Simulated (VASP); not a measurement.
# Ge (Fd-3m) in VASP: further runs

The runs below take Ge through single point, with PBEsol.

Everything below comes from runs of VASP 6.6.1. Logs are shortened: lines on timing, memory, paths and dates and some standing lists are left out, and cuts for length are marked.

## 1. The cell of the first run

Symmetry: Fd-3m, No. 227, cubic system. The conventional cell has a = 5.680 Å, b = 5.680 Å, c = 5.680 Å, α = 90.00°, β = 90.00°, γ = 90.00°. Within 3.2 Å of Ge (site symmetry -43m) lie 4 Ge at 2.46 Å.

## 2. Single point, PBEsol

INCAR reads:

```
ALGO = Normal
EDIFF = 1E-6
ENCUT = 500
GGA = PS
GGA_COMPAT = False
ISIF = 2
ISMEAR = 0
LASPH = True
LCHARG = True
LELF = True
LREAL = False
LVHAR = True
LWAVE = False
NBANDS = 21
NELM = 120
PREC = Accurate
SIGMA = 0.1
```

KPOINTS reads:

```
k-points
0
Gamma
  6 6 6
```

POSCAR reads:

```
Ge
1.0
    0.0000000000      2.8400000000      2.8400000000
    2.8400000000      0.0000000000      2.8400000000
    2.8400000000      2.8400000000      0.0000000000
Ge
2
Direct
    0.0000000000      0.0000000000      0.0000000000
    0.2500000000      0.2500000000      0.2500000000
```

Potentials or basis: VASP PAW PBE potentials, release 64 (Ge_d).

Command:

```sh
> cat potpaw_PBE.64/Ge_d/POTCAR > POTCAR
> mpirun -np 1 vasp_std > vasp.out
```

OUTCAR:

```text
EDIFF = 1E-6
   ENCUT = 500
   GGA = PS
   ISIF = 2
   ISMEAR = 0
   LASPH = True
   LREAL = False
   NELM = 120
   PREC = Accurate

 ion  position               nearest neighbor table
   1  0.000  0.000  0.000-   2 2.46   2 2.46   2 2.46   2 2.46
   2  0.250  0.250  0.250-   1 2.46   1 2.46   1 2.46   1 2.46

  LATTYP: Found a face centered cubic cell.
 ALAT       =     5.6800000000

  Lattice vectors:

 A1 = (   0.0000000000,   2.8400000000,   2.8400000000)
 A2 = (   2.8400000000,   0.0000000000,   2.8400000000)
 A3 = (   2.8400000000,   2.8400000000,   0.0000000000)

Analysis of symmetry for initial positions (statically):
=====================================================================
 Subroutine PRICEL returns:
 Original cell was already a primitive cell.

 Routine SETGRP: Setting up the symmetry group for a
 face centered cubic supercell.

 Subroutine GETGRP returns: Found 48 space group operations
 (whereof 24 operations were pure point group operations)
 out of a pool of 48 trial point group operations.

The static configuration has the point symmetry T_d .
 The point group associated with its full space group is O_h .

Analysis of symmetry for dynamics (positions and initial velocities):
=====================================================================
 Subroutine PRICEL returns:
 Original cell was already a primitive cell.

 Routine SETGRP: Setting up the symmetry group for a
 face centered cubic supercell.

 Subroutine GETGRP returns: Found 48 space group operations
 (whereof 24 operations were pure point group operations)
 out of a pool of 48 trial point group operations.

The dynamic configuration has the point symmetry T_d .
 The point group associated with its full space group is O_h .

 Subroutine INISYM returns: Found 48 space group operations
 (whereof 24 operations are pure point group operations),
 and found     1 'primitive' translations

----------------------------------------------------------------------------------------

                                     Primitive cell

  volume of cell :      45.8126

  direct lattice vectors                    reciprocal lattice vectors
     0.000000000  2.840000000  2.840000000    -0.176056338  0.176056338  0.176056338
     2.840000000  0.000000000  2.840000000     0.176056338 -0.176056338  0.176056338
     2.840000000  2.840000000  0.000000000     0.176056338  0.176056338 -0.176056338

  length of vectors
     4.016366517  4.016366517  4.016366517     0.304938522  0.304938522  0.304938522

  position of ions in fractional coordinates (direct lattice)
     0.000000000  0.000000000  0.000000000
     0.250000000  0.250000000  0.250000000

  ion indices of the primitive-cell ions
   primitive index   ion index
                 1           1
                 2           2

----------------------------------------------------------------------------------------

 KPOINTS: k-points

Automatic generation of k-mesh.
 Grid dimensions read from file:
 generate k-points for:    6    6    6

 Generating k-lattice:

  Cartesian coordinates                     Fractional coordinates (reciprocal lattice)
    -0.029342723  0.029342723  0.029342723     0.166666667  0.000000000  0.000000000
     0.029342723 -0.029342723  0.029342723     0.000000000  0.166666667  0.000000000
     0.029342723  0.029342723 -0.029342723     0.000000000  0.000000000  0.166666667

  Length of vectors
     0.050823087  0.050823087  0.050823087

  Shift w.r.t. Gamma in fractional coordinates (k-lattice)
     0.000000000  0.000000000  0.000000000

 Subroutine IBZKPT returns following result:
 ===========================================

 Found     16 irreducible k-points:

 Following reciprocal coordinates:
            Coordinates               Weight
  0.000000  0.000000  0.000000      1.000000
  0.166667  0.000000  0.000000      8.000000
  0.333333  0.000000  0.000000      8.000000
  0.500000  0.000000  0.000000      4.000000
  0.166667  0.166667  0.000000      6.000000
  0.333333  0.166667  0.000000     24.000000
[... 8 lines left out ...]
 -0.333333  0.333333  0.166667     24.000000
 -0.333333  0.500000  0.166667     12.000000
   k-points           NKPTS =     16   k-points in BZ     NKDIM =     16   number of bands    NBANDS=     21
   number of dos      NEDOS =    301   number of ions     NIONS =      2
   total plane-waves  NPLWV =  27000
   dimension x,y,z NGX =    30 NGY =   30 NGZ =   30
   dimension x,y,z NGXF=    60 NGYF=   60 NGZF=   60
   ions per type =               2
   NGX,Y,Z   is equivalent  to a cutoff of  12.42, 12.42, 12.42 a.u.
   NGXF,Y,Z  is equivalent  to a cutoff of  24.84, 24.84, 24.84 a.u.
 SYSTEM =  unknown system
   PREC   = accura    normal or accurate (medium, high low for compatibility)
   ISTART =      0    job   : 0-new  1-cont  2-samecut
   ICHARG =      2    charge: 1-file 2-atom 10-const
   ISPIN  =      1    spin polarized calculation?
   LNONCOLLINEAR =      F non collinear calculations
   LSORBIT =      F    spin-orbit coupling
   LASPH  =      T    aspherical Exc in radial PAW
   ENCUT  =  500.0 eV  36.75 Ry    6.06 a.u.   7.32  7.32  7.32*2*pi/ulx,y,z
   NELM   =    120;   NELMIN=  2; NELMDL= -5     # of ELM steps
   EDIFF  = 0.1E-05   stopping-criterion for ELM
   LREAL  =      F    real-space projection
   EDIFFG = 0.1E-04   stopping-criterion for IOM
   NSW    =      0    number of steps for IOM
   IBRION =     -1    ionic relax: 0-MD 1-quasi-New 2-CG
   NFREE  =      0    steps in history (QN), initial steepest desc. (CG)
   ISIF   =      2    stress and relaxation
   ISYM   =      2    0-nonsym 1-usesym 2-fastsym
   POTIM  = 0.5000    time-step for ionic-motion
   TEBEG  =    0.0;   TEEND  =   0.0 temperature during run
   PSTRESS=    0.0 pullay stress
   NELECT =      28.0000    total number of electrons
   NUPDOWN=      -1.0000    fix difference up-down
   EMIN   =  10.00;   EMAX   =-10.00  energy-range for DOS
   EFERMI =   0.00;   METHOD = LEGACY
   ISMEAR =     0;   SIGMA  =   0.10  broadening in eV -4-tet -1-fermi 0-gaus
   EFERMI_NEDOS =   21; number of points for ismear=-14 and -15
   IALGO  =     38    algorithm
   IMIX   =      4    mixing-type and parameters
     AMIX     =   0.40;   BMIX     =  1.00
     AMIX_MAG =   1.60;   BMIX_MAG =  1.00
  volume/ion in A,a.u.               =      22.91       154.58
  Fermi-wavevector in a.u.,A,eV,Ry     =   1.389310  2.625415 26.261725  1.930182
  Thomas-Fermi vector in A             =   2.513353
   LORBIT       =      0    0 simple, 1 ext, 2 COOP (PROOUT), +10 PAW based schemes
   GGA     = PS    functional components
   LHFCALC =     F    Hartree Fock is set to
   AEXX    =    0.0000 exact exchange contribution
   IVDW    =     0    specifies the selected vdW correction
   LEPSILON=     F    determine dielectric tensor
   LRPA    =     F    only Hartree local field effects (RPA)
 non-spin polarized calculation
 Gauss-broadening in eV      SIGMA  =   0.10
  energy-cutoff  :      500.00
  volume of cell :       45.81
 maximum number of plane-waves:      1211
 NGX is ok and might be reduce to    30

 number of electron      28.0000012 magnetization

 Free energy of the ion-electron system (eV)
  ---------------------------------------------------
  ext. energy  EPLUGINS =         0.00000000
  ---------------------------------------------------
  free energy    TOTEN  =        -9.82824984 eV

  energy without entropy =       -9.82686351  energy(sigma->0) =       -9.82755668

 E-fermi :   4.7610     XC(G=0): -10.0672

 val. band max:        4.7576016961   @ k =   0.0000   0.0000   0.0000
 cond. band min:       4.8428153693   @ k =   0.5000   0.0000   0.0000
 fundamental gap:      0.0852136732
 Fermi energy:         4.7609687841

 k-point     1 :       0.0000    0.0000    0.0000
  band No.  band energies     occupation
      1     -19.9857      2.00000
      2     -19.9857      2.00000
      3     -19.9857      2.00000
      4     -19.9501      2.00000
      5     -19.9501      2.00000
      6     -19.7442      2.00000
[... 13 lines left out ...]
     20      14.2006      0.00000
     21      14.2006      0.00000

 k-point     2 :       0.1667    0.0000    0.0000
  band No.  band energies     occupation
      1     -19.9972      2.00000
      2     -19.9972      2.00000
      3     -19.9814      2.00000
      4     -19.9332      2.00000
      5     -19.9332      2.00000
      6     -19.7611      2.00000
[... 13 lines left out ...]
     20      13.0399      0.00000
     21      13.0399      0.00000

 k-point     3 :       0.3333    0.0000    0.0000
  band No.  band energies     occupation
      1     -20.0072      2.00000
      2     -20.0072      2.00000
      3     -19.9728      2.00000
      4     -19.9146      2.00000
      5     -19.9146      2.00000
      6     -19.7752      2.00000
[... 13 lines left out ...]
     20      13.6515      0.00000
     21      13.6515      0.00000

 k-point     4 :       0.5000    0.0000    0.0000
  band No.  band energies     occupation
      1     -20.0096      2.00000
      2     -20.0096      2.00000
      3     -19.9684      2.00000
      4     -19.9093      2.00000
      5     -19.9093      2.00000
      6     -19.7784      2.00000
[... 13 lines left out ...]
     20      15.6370      0.00000
     21      15.8566      0.00000

 k-point     5 :       0.1667    0.1667    0.0000
  band No.  band energies     occupation
      1     -19.9950      2.00000
      2     -19.9950      2.00000
      3     -19.9943      2.00000
      4     -19.9348      2.00000
      5     -19.9137      2.00000
      6     -19.7940      2.00000
[... 13 lines left out ...]
     20      12.9494      0.00000
     21      14.6697      0.00000
[... 190 lines left out ...]
     20      16.1521      0.00000
     21      17.4789      0.00000

 k-point    14 :       0.5000    0.3333    0.1667
  band No.  band energies     occupation
      1     -20.0241      2.00000
      2     -20.0211      2.00000
      3     -19.9474      2.00000
      4     -19.8947      2.00000
      5     -19.8613      2.00000
      6     -19.8453      2.00000
[... 13 lines left out ...]
     20      14.5491      0.00000
     21      16.9786      0.00000

 k-point    15 :      -0.3333    0.3333    0.1667
  band No.  band energies     occupation
      1     -20.0339      2.00000
      2     -20.0239      2.00000
      3     -19.9258      2.00000
      4     -19.8770      2.00000
      5     -19.8551      2.00000
      6     -19.8471      2.00000
[... 13 lines left out ...]
     20      16.4102      0.00000
     21      16.5503      0.00000

 k-point    16 :      -0.3333    0.5000    0.1667
  band No.  band energies     occupation
      1     -20.0294      2.00000
      2     -20.0294      2.00000
      3     -19.9060      2.00000
      4     -19.9060      2.00000
      5     -19.8419      2.00000
      6     -19.8419      2.00000
[... 13 lines left out ...]
     20      15.6557      0.00000
     21      17.5638      0.00000

------------------------ aborting loop because EDIFF is reached ----------------------------------------

  FORCE on cell =-STRESS in cart. coord.  units (eV):
  Direction    XX          YY          ZZ          XY          YZ          ZX
  --------------------------------------------------------------------------------------
  -------------------------------------------------------------------------------------
  Total       -0.0477339     -0.0477339     -0.0477339      0.0000000      0.0000000      0.0000000
  in kB       -1.6693682     -1.6693682     -1.6693682      0.0000000      0.0000000      0.0000000
  external PRESSURE =      -1.6693682 kB  Pullay stress =       0.0000000 kB

 VOLUME and BASIS-vectors are now :
 -----------------------------------------------------------------------------
  energy-cutoff  :      500.00
  volume of cell :       45.81
      direct lattice vectors                 reciprocal lattice vectors
     0.000000000  2.840000000  2.840000000    -0.176056338  0.176056338  0.176056338
     2.840000000  0.000000000  2.840000000     0.176056338 -0.176056338  0.176056338
     2.840000000  2.840000000  0.000000000     0.176056338  0.176056338 -0.176056338

 POSITION                                       TOTAL-FORCE (eV/Angst)
 -----------------------------------------------------------------------------------
      0.00000      0.00000      0.00000         0.000000      0.000000      0.000000
      1.42000      1.42000      1.42000        -0.000000     -0.000000     -0.000000
 -----------------------------------------------------------------------------------
    total drift:                                0.000000     -0.000000      0.000000

  FREE ENERGIE OF THE ION-ELECTRON SYSTEM (eV)
  ---------------------------------------------------
  free  energy   TOTEN  =        -9.8282498408 eV

  energy  without entropy=       -9.8268635143  energy(sigma->0) =       -9.82755668
```

Run time: 25 s. Hardware: 1 thread of Intel Xeon 8259CL, shared host; peak memory 0.16 GiB.

What came out:

```yaml
Free_energy: -9.8282 eV
Pressure: -0.2 GPa
Band_gap_on_the_k_mesh: zero (filled and empty bands touch)
```

Levels at points of the mesh, in eV from the Fermi level:
```csv
k point,band 12,band 13,band 14,band 15,band 16,band 17
"(0.00, 0.00, 0.00)",-0.12,0.00,0.00,0.00,2.52,2.52
"(0.50, 0.00, 0.00)",-7.58,-1.40,-1.40,0.08,3.70,3.70
"(0.50, 0.50, 0.00)",-8.86,-3.05,-3.05,0.67,0.67,9.39
```

Caveat: semilocal functionals underestimate gaps, and a narrow one can read as zero; the PAW data sets were made with another functional, which shifts forces and pressure a little.

## 3. Single point, PBEsol

This run uses another cell than the first one, of 22.86 Å³/atom.

INCAR reads:

```
SYSTEM = Ge
  ALGO = Normal
  EDIFF = 1E-6
  ENCUT = 500
  GGA = PS
  GGA_COMPAT = .False.
  ISIF = 2
  ISMEAR = 0
  LASPH = .True.
  LCHARG = .False.
  LREAL = .False.
  LWAVE = .False.
  NBANDS = 21
  NELM = 120
  PREC = Accurate
  SIGMA = 0.1
```

KPOINTS reads:

```
k-points
0
Gamma
  12 12 12
  0 0 0
```

POSCAR reads:

```
Ge
1.0
    0.0000000000      2.8378824617      2.8378824617
    2.8378824617      0.0000000000      2.8378824617
    2.8378824617      2.8378824617      0.0000000000
Ge
2
Direct
    0.0000000000      0.0000000000      0.0000000000
    0.2500000000      0.2500000000      0.2500000000
```

Potentials or basis: VASP PAW PBE potentials, release 64 (Ge_d).

Command:

```sh
> cat potpaw_PBE.64/Ge_d/POTCAR > POTCAR
> mpirun -np 1 vasp_std > vasp.out
```

It took 94 s on 1 thread of Intel Xeon 8259CL, shared host; peak memory 0.2 GiB.

It converged, with:

* Free energy: -9.8735 eV
* Pressure: -0.5 GPa
* Band gap on the k mesh: zero (filled and empty bands touch)

Levels at points of the mesh, in eV from the Fermi level:
```
           k point  band 12  band 13  band 14  band 15  band 16  band 17
(0.00, 0.00, 0.00)    -0.10    -0.01    -0.01    -0.01     2.52     2.52
(0.50, 0.00, 0.00)    -7.59    -1.40    -1.40     0.09     3.70     3.70
(0.50, 0.50, 0.00)    -8.87    -3.06    -3.06     0.67     0.67     9.40
```

Caveat: semilocal functionals underestimate gaps, and a narrow one can read as zero; the PAW data sets were made with another functional, which shifts forces and pressure a little.

## 4. Single point, PBEsol

This run uses another cell than the first one, of 22.86 Å³/atom.

INCAR is that of step 3.

KPOINTS is that of step 3.

POSCAR reads:

```
Ge
1.0
    0.0000000000      2.8378824611      2.8378824611
    2.8378824611      0.0000000000      2.8378824611
    2.8378824611      2.8378824611      0.0000000000
Ge
2
Direct
    0.0000000000      0.0000000000      0.0000000000
    0.2500000000      0.2500000000      0.2500000000
```

Command:

```sh
> cat potpaw_PBE.64/Ge_d/POTCAR > POTCAR
> mpirun -np 1 vasp_std > vasp.out
```

Wall time 60 s (1 thread of Intel Xeon 8481C, shared host); peak memory 0.2 GiB.

The run converged. Its results:

| Item | Value |
| --- | --- |
| Free energy | -9.8735 eV |
| Pressure | -0.5 GPa |
| Band gap on the k mesh | zero (filled and empty bands touch) |

Levels at points of the mesh, in eV from the Fermi level:
```csv
k point,band 11,band 12,band 13,band 14,band 15,band 16,band 17,band 18
"(0.00, 0.00, 0.00)",-12.73,-0.10,-0.01,-0.01,-0.01,2.52,2.52,2.52
"(0.50, 0.00, 0.00)",-10.66,-7.59,-1.40,-1.40,0.09,3.70,3.70,6.95
"(0.50, 0.50, 0.00)",-8.87,-8.87,-3.06,-3.06,0.67,0.67,9.40,9.40
```

Caveat: semilocal functionals underestimate gaps, and a narrow one can read as zero; the PAW data sets were made with another functional, which shifts forces and pressure a little.

The gap in the log of VASP goes by the Fermi energy; the results here count the filled bands.